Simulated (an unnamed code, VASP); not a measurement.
# BeB2N in VASP and in the unnamed code

```xyz
4
Lattice="3.5464 -1.5547 0.0960 3.5464 1.5547 0.0960 -0.0792 0.0000 2.6668" Properties=species:S:1:pos:R:3 pbc="T T T"
Be    0.0000    0.0000    0.0000
B     1.7336    0.7774    1.3814
B     1.7336   -0.7774    1.3814
N     3.5068    0.0000    1.4294
```

Alike in both runs: functional PBE; k mesh 6 × 6 × 6; occupations gaussian, width 0.1 eV; no spin polarisation.

The unnamed code relaxed the structure, and its values are those at the end. VASP's run is a single point on that final structure, the one shown.

|  | VASP | unnamed code |
| --- | --- | --- |
| version | VASP 6.6.1 | unnamed code |
| potentials or method | VASP PAW PBE potentials, release 64 (Be, B, N), cutoff 520 eV | scalar-relativistic, plane waves, PAW |
| valence electrons in the cell | 13 | 13 |

|  | VASP | unnamed code | unnamed code less VASP |
| --- | --- | --- | --- |
| gap on the k mesh at the Fermi level (eV) | none | none | - |
| pressure (GPa) | 0.1 | 0.1 | -0.02 |

A gap of «none» marks a metal or a gap that the smearing closes.

The k mesh is coarse, so the values compare programs but aren't converged.

Time and hardware:

- unnamed code: 26 s of wall time on 1 thread of an Intel Xeon at 2.5 GHz (Skylake/Cascade Lake), started by `dft run input.yaml --threads 1 --pin off --max-ram 2560MiB --backend cpu --events-out ev --progress --plain --runs-dir out`.

Each time is that of a single run on a host shared with other jobs, which can slow it. The unnamed code's time covers its whole relaxation, of 7 steps. The unnamed code was a development build.
